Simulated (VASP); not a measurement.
Wanted: the native input for a VASP 6.6.1 run.

```yaml
Task: single point
Functional: PBE
Potentials_or_basis: VASP PAW PBE potentials, release 64 (Cs_sv, I)
Cutoff: 520 eV
k_mesh: 6 × 6 × 6
Occupations: gaussian, width 0.1 eV
Spin: no spin polarisation
Dipole_correction: no
Further_INCAR_settings: ALGO = Fast; EDIFF = 1e-06; NBANDS = 30
```

The structure of Cs4I lies in POSCAR:

```
Cs4I
1.0
    7.7548452852      0.0000000000      0.0000000000
    0.0000000000      7.7548452852      0.0000000000
    0.0000000000      0.0000000000      7.7548452852
Cs I
4 1
Direct
    0.5000000000      0.5000000000      0.5000000000
    0.5000000000      0.0000000000      0.0000000000
    0.0000000000      0.5000000000      0.0000000000
    0.0000000000      0.0000000000      0.5000000000
    0.0000000000      0.0000000000      0.0000000000
```

One way to write it, as run:

INCAR

```
PREC = Accurate
ENCUT = 520
EDIFF = 1E-6
ISMEAR = 0
SIGMA = 0.1
LREAL = F
LASPH = T
NELM = 80
ALGO = Fast
ISIF = 2
LWAVE = F
LCHARG = T
GGA = PE
LELF = T
LVHAR = T
NBANDS = 30
```

KPOINTS

```
Automatic mesh
0
Gamma
  6 6 6
```

Potentials or basis: VASP PAW PBE potentials, release 64 (Cs_sv, I).

Command:

```sh
$ cat potpaw_PBE.64/Cs_sv/POTCAR potpaw_PBE.64/I/POTCAR > POTCAR
$ mpirun -np 1 vasp_std > vasp.out
```

It gave:

```json
{
 "Pressure": "0.1 GPa",
 "Band gap on the k mesh": "zero (an odd number of electrons rules out a gap without spin polarisation)"
}
```

Caveat: spin-orbit coupling is left out, which moves the levels of the heavy elements.

It took 8.7 min on 1 thread of Oxide Virtual Turin-like Processor, with other jobs on the host, peak memory 0.59 GiB.
